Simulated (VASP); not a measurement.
Ti:

```xyz
1
Lattice="2.6120 0.0000 0.0000 0.0000 2.6120 0.0000 0.0000 0.0000 2.6120" Properties=species:S:1:pos:R:3 pbc="T T T"
Ti    0.0000    0.0000    0.0000
```

This isn't the form of Ti at room conditions, which is hcp.

| Item | Value |
| --- | --- |
| Program | VASP 6.6.1 |
| Task | relaxation of cell and atoms |
| Functional | PBE |
| Potentials or basis | VASP PAW PBE potentials, release 64 (Ti_sv) |
| Cutoff | 600 eV |
| k mesh | 22 × 22 × 22 |
| Occupations | gaussian, width 0.1 eV |
| Spin | no spin polarisation |

At the start: pressure 2.4 GPa; volume 17.82 Å³/atom.

Task: How do energy, volume and symmetry change on relaxing?

Result: Over 3 steps the energy falls by 3.9 meV/atom and the volume is 18.35 Å³/atom (+3.0 %); space group Pm-3m (No. 221, to 0.1 Å) before and after.

Step by step:
```
step  energy change (eV)  largest force (eV/Å)  pressure (GPa)  volume (Å³)
   1              0.0000                0.0000            2.42        17.82
   2             -0.0035                0.0000           -0.71        18.52
   3             -0.0039                0.0000            0.00        18.35
```

Final structure:
```xyz
1
Lattice="2.6377 0.0000 0.0000 0.0000 2.6377 0.0000 0.0000 0.0000 2.6377" Properties=species:S:1:pos:R:3 pbc="T T T"
Ti    0.0000    0.0000    0.0000
```

Timing: the PBE cell relaxation behind this took 53 s of wall time on one MPI rank of Intel Xeon 6975P-C (Granite Rapids). Command: `mpirun -np 1 vasp_std > vasp.out`. The host was shared, so the time is rough.
